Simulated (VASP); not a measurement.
# ZrH4 (C2/m) in VASP: single point with PBE

Aim: the single point of ZrH4 with PBE.

Program: VASP 6.6.1. These are calculated values, not measurements. Logs are shortened: lines on timing, memory, paths and dates and some standing lists are left out, and cuts for length are marked.

### Step 1. The cell of the first run

Symmetry: C2/m, No. 12, monoclinic system. The conventional cell has a = 3.753 Å, b = 5.952 Å, c = 3.577 Å, α = 90.00°, β = 90.22°, γ = 90.00°. Within 2.6 Å of Zr (site symmetry 2/m) lie 10 H at 1.99 to 2.10 Å. H (site symmetry m) has 6 H at 1.73 to 2.27 Å and 2 Zr at 1.99 Å within 2.3 Å. Within 2.5 Å of H (site symmetry 2) lie 7 H at 1.89 to 2.27 Å and 3 Zr at 2.03 to 2.10 Å.

The cell was generated, and may not be a known phase.

### Step 2. Single point, PBE

The input, INCAR:

```
ALGO     = Normal         # electronic algorithm
EDIFF    = 1E-6           # SCF threshold, eV
ENCUT    = 500            # plane-wave cutoff, eV
GGA      = PE             # functional
GGA_COMPAT= False        
ISIF     = 2              # what is computed and relaxed
ISMEAR   = 0              # smearing method
LASPH    = True           # aspherical terms in the spheres
LCHARG   = False          # write CHGCAR
LREAL    = False          # projectors in reciprocal space
LWAVE    = False          # write WAVECAR
NBANDS   = 16             # bands
NELM     = 120            # most SCF steps
PREC     = Accurate       # precision mode
SIGMA    = 0.15           # smearing width, eV
```

The input, KPOINTS:

```
k-points
0
Gamma
  3 3 3
```

The input, POSCAR:

```
ZrH4
1.0
    1.8694718617     -2.9760033115      0.1626505038
    1.8694718617      2.9760033115      0.1626505038
   -0.3235037046      0.0000000000      3.5626849393
Zr H
1 4
Direct
    0.0000000000      0.0000000000      0.0000000000
    0.2302826342      0.2302826342      0.5013186281
    0.7697173658      0.7697173658      0.4986813719
    0.6584331491      0.3415668509      0.0000000000
    0.3415668509      0.6584331491      0.0000000000
```

Potentials or basis: VASP PAW PBE potentials, release 64 (Zr_sv, H).

Command:

```sh
cat potpaw_PBE.64/Zr_sv/POTCAR potpaw_PBE.64/H/POTCAR > POTCAR
mpirun -np 1 vasp_std > vasp.out
```

OUTCAR:

```text
EDIFF = 1E-6
   ENCUT = 500
   GGA = PE
   ISIF = 2
   ISMEAR = 0
   LASPH = True
   LREAL = False
   NELM = 120
   PREC = Accurate

 ion  position               nearest neighbor table
   1  0.000  0.000  0.000-   2 1.99   3 1.99   2 1.99   3 1.99   5 2.03   4 2.03   4 2.10   5 2.10
                             4 2.10   5 2.10
   2  0.230  0.230  0.501-   1 1.99   1 1.99
   3  0.770  0.770  0.499-   1 1.99   1 1.99
   4  0.658  0.342  0.000-   1 2.03   1 2.10   1 2.10
   5  0.342  0.658  0.000-   1 2.03   1 2.10   1 2.10

  LATTYP: Found a base centered monoclinic cell.
 ALAT       =     3.7530681998
 B/A-ratio  =     1.5859042005
 C/A-ratio  =     0.9531780949
 COS(beta)  =    -0.0037700810

  Lattice vectors:

 A1 = (   1.8694718617,  -2.9760033115,   0.1626505038)
 A2 = (   1.8694718617,   2.9760033115,   0.1626505038)
 A3 = (  -0.3235037046,   0.0000000000,   3.5626849393)

Analysis of symmetry for initial positions (statically):
=====================================================================
 Subroutine PRICEL returns:
 Original cell was already a primitive cell.

 Routine SETGRP: Setting up the symmetry group for a
 base centered monoclinic supercell.

 Subroutine GETGRP returns: Found  4 space group operations
 (whereof  4 operations were pure point group operations)
 out of a pool of  4 trial point group operations.

The static configuration has the point symmetry C_2h.

Analysis of symmetry for dynamics (positions and initial velocities):
=====================================================================
 Subroutine PRICEL returns:
 Original cell was already a primitive cell.

 Routine SETGRP: Setting up the symmetry group for a
 base centered monoclinic supercell.

 Subroutine GETGRP returns: Found  4 space group operations
 (whereof  4 operations were pure point group operations)
 out of a pool of  4 trial point group operations.

The dynamic configuration has the point symmetry C_2h.

 Subroutine INISYM returns: Found  4 space group operations
 (whereof  4 operations are pure point group operations),
 and found     1 'primitive' translations

----------------------------------------------------------------------------------------

                                     Primitive cell

  volume of cell :      39.9556

  direct lattice vectors                    reciprocal lattice vectors
     1.869471862 -2.976003311  0.162650504     0.265358827 -0.168010566  0.024095469
     1.869471862  2.976003311  0.162650504     0.265358827  0.168010566  0.024095469
    -0.323503705  0.000000000  3.562684939    -0.024229337  0.000000000  0.278487078

  length of vectors
     3.518234776  3.518234776  3.577342397     0.314997538  0.314997538  0.279539109

  position of ions in fractional coordinates (direct lattice)
     0.000000000  0.000000000  0.000000000
     0.230282634  0.230282634  0.501318628
     0.769717366  0.769717366  0.498681372
     0.658433149  0.341566851  1.000000000
     0.341566851  0.658433149  1.000000000

  ion indices of the primitive-cell ions
   primitive index   ion index
                 1           1
                 2           2
                 3           3
                 4           4
                 5           5

----------------------------------------------------------------------------------------

 KPOINTS: k-points

Automatic generation of k-mesh.
 Grid dimensions read from file:
 generate k-points for:    3    3    3

 Generating k-lattice:

  Cartesian coordinates                     Fractional coordinates (reciprocal lattice)
     0.088452942 -0.056003522  0.008031823     0.333333333  0.000000000 -0.000000000
     0.088452942  0.056003522  0.008031823     0.000000000  0.333333333 -0.000000000
    -0.008076446  0.000000000  0.092829026    -0.000000000 -0.000000000  0.333333333

  Length of vectors
     0.104999179  0.104999179  0.093179703

  Shift w.r.t. Gamma in fractional coordinates (k-lattice)
     0.000000000  0.000000000  0.000000000

 Subroutine IBZKPT returns following result:
 ===========================================

 Found     10 irreducible k-points:

 Following reciprocal coordinates:
            Coordinates               Weight
  0.000000  0.000000  0.000000      1.000000
  0.333333  0.000000  0.000000      4.000000
  0.333333  0.333333  0.000000      2.000000
 -0.333333  0.333333  0.000000      2.000000
  0.000000  0.000000  0.333333      2.000000
  0.333333  0.000000  0.333333      4.000000
 -0.333333  0.000000  0.333333      4.000000
  0.333333  0.333333  0.333333      2.000000
 -0.333333  0.333333  0.333333      4.000000
 -0.333333 -0.333333  0.333333      2.000000
   k-points           NKPTS =     10   k-points in BZ     NKDIM =     10   number of bands    NBANDS=     16
   number of dos      NEDOS =    301   number of ions     NIONS =      5
   total plane-waves  NPLWV =  21952
   dimension x,y,z NGX =    28 NGY =   28 NGZ =   28
   dimension x,y,z NGXF=    56 NGYF=   56 NGZF=   56
   ions per type =               1   4
   NGX,Y,Z   is equivalent  to a cutoff of  13.23, 13.23, 13.01 a.u.
   NGXF,Y,Z  is equivalent  to a cutoff of  26.46, 26.46, 26.02 a.u.
 SYSTEM =  unknown system
   PREC   = accura    normal or accurate (medium, high low for compatibility)
   ISTART =      0    job   : 0-new  1-cont  2-samecut
   ICHARG =      2    charge: 1-file 2-atom 10-const
   ISPIN  =      1    spin polarized calculation?
   LNONCOLLINEAR =      F non collinear calculations
   LSORBIT =      F    spin-orbit coupling
   LASPH  =      T    aspherical Exc in radial PAW
   ENCUT  =  500.0 eV  36.75 Ry    6.06 a.u.   6.41  6.41  6.52*2*pi/ulx,y,z
   NELM   =    120;   NELMIN=  2; NELMDL= -5     # of ELM steps
   EDIFF  = 0.1E-05   stopping-criterion for ELM
   LREAL  =      F    real-space projection
   EDIFFG = 0.1E-04   stopping-criterion for IOM
   NSW    =      0    number of steps for IOM
   IBRION =     -1    ionic relax: 0-MD 1-quasi-New 2-CG
   NFREE  =      0    steps in history (QN), initial steepest desc. (CG)
   ISIF   =      2    stress and relaxation
   ISYM   =      2    0-nonsym 1-usesym 2-fastsym
   POTIM  = 0.5000    time-step for ionic-motion
   TEBEG  =    0.0;   TEEND  =   0.0 temperature during run
   PSTRESS=    0.0 pullay stress
   NELECT =      16.0000    total number of electrons
   NUPDOWN=      -1.0000    fix difference up-down
   EMIN   =  10.00;   EMAX   =-10.00  energy-range for DOS
   EFERMI =   0.00;   METHOD = LEGACY
   ISMEAR =     0;   SIGMA  =   0.15  broadening in eV -4-tet -1-fermi 0-gaus
   EFERMI_NEDOS =   21; number of points for ismear=-14 and -15
   IALGO  =     38    algorithm
   IMIX   =      4    mixing-type and parameters
     AMIX     =   0.40;   BMIX     =  1.00
     AMIX_MAG =   1.60;   BMIX_MAG =  1.00
  volume/ion in A,a.u.               =       7.99        53.93
  Fermi-wavevector in a.u.,A,eV,Ry     =   1.206672  2.280279 19.810847  1.456056
  Thomas-Fermi vector in A             =   2.342332
   LORBIT       =      0    0 simple, 1 ext, 2 COOP (PROOUT), +10 PAW based schemes
   GGA     = PE    functional components
   LHFCALC =     F    Hartree Fock is set to
   AEXX    =    0.0000 exact exchange contribution
   IVDW    =     0    specifies the selected vdW correction
   LEPSILON=     F    determine dielectric tensor
   LRPA    =     F    only Hartree local field effects (RPA)
 non-spin polarized calculation
 Gauss-broadening in eV      SIGMA  =   0.15
  energy-cutoff  :      500.00
  volume of cell :       39.96
 maximum number of plane-waves:      1033
 NGX is ok and might be reduce to    28

 number of electron      16.0000002 magnetization

 Free energy of the ion-electron system (eV)
  ---------------------------------------------------
  ext. energy  EPLUGINS =         0.00000000
  ---------------------------------------------------
  free energy    TOTEN  =       -22.18541691 eV

  energy without entropy =      -22.16296816  energy(sigma->0) =      -22.17419253

 E-fermi :   5.0248     XC(G=0): -10.1822

 val. band max:        4.8630320915   @ k =  -0.3333   0.3333   0.3333
 cond. band min:       5.0411734796   @ k =   0.0000   0.0000   0.3333
 fundamental gap:      0.1781413881
 Fermi energy:         5.0247748611

 k-point     1 :       0.0000    0.0000    0.0000
  band No.  band energies     occupation
      1     -43.9655      2.00000
      2     -21.9598      2.00000
      3     -21.8885      2.00000
      4     -21.8412      2.00000
      5      -4.1852      2.00000
      6      -0.5891      2.00000
[... 8 lines left out ...]
     15      16.8359      0.00000
     16      18.5311      0.00000

 k-point     2 :       0.3333    0.0000    0.0000
  band No.  band energies     occupation
      1     -43.9464      2.00000
      2     -22.1891      2.00000
      3     -21.9469      2.00000
      4     -21.8200      2.00000
      5      -2.4011      2.00000
      6      -0.0214      2.00000
[... 8 lines left out ...]
     15      14.8892      0.00000
     16      17.0679      0.00000

 k-point     3 :       0.3333    0.3333    0.0000
  band No.  band energies     occupation
      1     -43.9334      2.00000
      2     -22.1606      2.00000
      3     -22.1506      2.00000
      4     -21.8060      2.00000
      5      -1.2162      2.00000
      6      -0.2312      2.00000
[... 8 lines left out ...]
     15      17.3399      0.00000
     16      18.4701      0.00000

 k-point     4 :      -0.3333    0.3333    0.0000
  band No.  band energies     occupation
      1     -43.9396      2.00000
      2     -22.1674      2.00000
      3     -22.0329      2.00000
      4     -21.8134      2.00000
      5      -2.7251      2.00000
      6       0.2906      2.00000
[... 8 lines left out ...]
     15      14.6580      0.00000
     16      16.2092      0.00000

 k-point     5 :       0.0000    0.0000    0.3333
  band No.  band energies     occupation
      1     -43.9537      2.00000
      2     -22.0534      2.00000
      3     -21.9373      2.00000
      4     -21.8779      2.00000
      5      -3.1285      2.00000
      6      -0.3200      2.00000
[... 8 lines left out ...]
     15      16.8513      0.00000
     16      17.0103      0.00000

 k-point     6 :       0.3333    0.0000    0.3333
  band No.  band energies     occupation
      1     -43.9348      2.00000
      2     -22.1642      2.00000
      3     -22.0237      2.00000
      4     -21.9321      2.00000
      5      -1.3688      2.00000
      6       0.4147      2.00000
[... 8 lines left out ...]
     15      14.6252      0.00000
     16      15.2336      0.00000

 k-point     7 :      -0.3333    0.0000    0.3333
  band No.  band energies     occupation
      1     -43.9348      2.00000
      2     -22.1641      2.00000
      3     -22.0236      2.00000
      4     -21.9321      2.00000
      5      -1.3769      2.00000
      6       0.4252      2.00000
[... 8 lines left out ...]
     15      14.6076      0.00000
     16      15.2511      0.00000

 k-point     8 :       0.3333    0.3333    0.3333
  band No.  band energies     occupation
      1     -43.9219      2.00000
      2     -22.1360      2.00000
      3     -22.1326      2.00000
      4     -22.0055      2.00000
      5      -0.4261      2.00000
      6       1.0351      2.00000
[... 8 lines left out ...]
     15      14.0443      0.00000
     16      15.8402      0.00000

 k-point     9 :      -0.3333    0.3333    0.3333
  band No.  band energies     occupation
      1     -43.9280      2.00000
      2     -22.1524      2.00000
      3     -22.0171      2.00000
      4     -22.0091      2.00000
      5      -1.4815      2.00000
      6       0.6428      2.00000
[... 8 lines left out ...]
     15      13.8305      0.00000
     16      15.9594      0.00000

 k-point    10 :      -0.3333   -0.3333    0.3333
  band No.  band energies     occupation
      1     -43.9219      2.00000
      2     -22.1359      2.00000
      3     -22.1327      2.00000
      4     -22.0055      2.00000
      5      -0.4312      2.00000
      6       1.0389      2.00000
[... 8 lines left out ...]
     15      14.0562      0.00000
     16      15.8270      0.00000

------------------------ aborting loop because EDIFF is reached ----------------------------------------

  FORCE on cell =-STRESS in cart. coord.  units (eV):
  Direction    XX          YY          ZZ          XY          YZ          ZX
  --------------------------------------------------------------------------------------
  -------------------------------------------------------------------------------------
  Total       -0.1633918      0.1365822     -0.1624193      0.0000000      0.0000000      0.0142823
  in kB       -6.5518423      5.4768058     -6.5128471      0.0000000      0.0000000      0.5727041
  external PRESSURE =      -2.5292945 kB  Pullay stress =       0.0000000 kB

 VOLUME and BASIS-vectors are now :
 -----------------------------------------------------------------------------
  energy-cutoff  :      500.00
  volume of cell :       39.96
      direct lattice vectors                 reciprocal lattice vectors
     1.869471862 -2.976003311  0.162650504     0.265358827 -0.168010566  0.024095469
     1.869471862  2.976003311  0.162650504     0.265358827  0.168010566  0.024095469
    -0.323503705  0.000000000  3.562684939    -0.024229337  0.000000000  0.278487078

 POSITION                                       TOTAL-FORCE (eV/Angst)
 -----------------------------------------------------------------------------------
      0.00000      0.00000      0.00000         0.000000     -0.000000      0.000000
      0.69884      0.00000      1.86095        -0.057572     -0.000000     -0.023385
      2.71660      0.00000      2.02703         0.057572     -0.000000      0.023385
      1.86947     -0.94300      0.16265         0.000000     -0.011753     -0.000000
      1.86947      0.94300      0.16265         0.000000      0.011753      0.000000
 -----------------------------------------------------------------------------------
    total drift:                               -0.000000     -0.000000     -0.000000

  FREE ENERGIE OF THE ION-ELECTRON SYSTEM (eV)
  ---------------------------------------------------
  free  energy   TOTEN  =       -22.1854169072 eV

  energy  without entropy=      -22.1629681623  energy(sigma->0) =      -22.17419253
```

Wall time 8.8 s (1 thread of Intel Xeon 8481C, shared host); peak memory 0.15 GiB.

What came out:

```
Free energy            : -22.1854 eV
Pressure               : -0.3 GPa
Largest force          : 0.062 eV/Å
Band gap on the k mesh : zero (bands 8 and 9 overlap by 0.75 eV)
```

Forces in eV/Å, atoms in the order of the input:
```
Zr   0.000  0.000  0.000
H   -0.058  0.000 -0.023
H    0.058  0.000  0.023
H    0.000 -0.012  0.000
H    0.000  0.012  0.000
```

Stress tensor (GPa, compression positive):
```
-0.66  0.00  0.06
 0.00  0.55  0.00
 0.06  0.00 -0.65
```

Caveat: the k points lie up to 0.66 Å⁻¹ apart, too coarse for converged energies and pressures of a metal.

The gap in the log of VASP goes by the Fermi energy; the results here count the filled bands.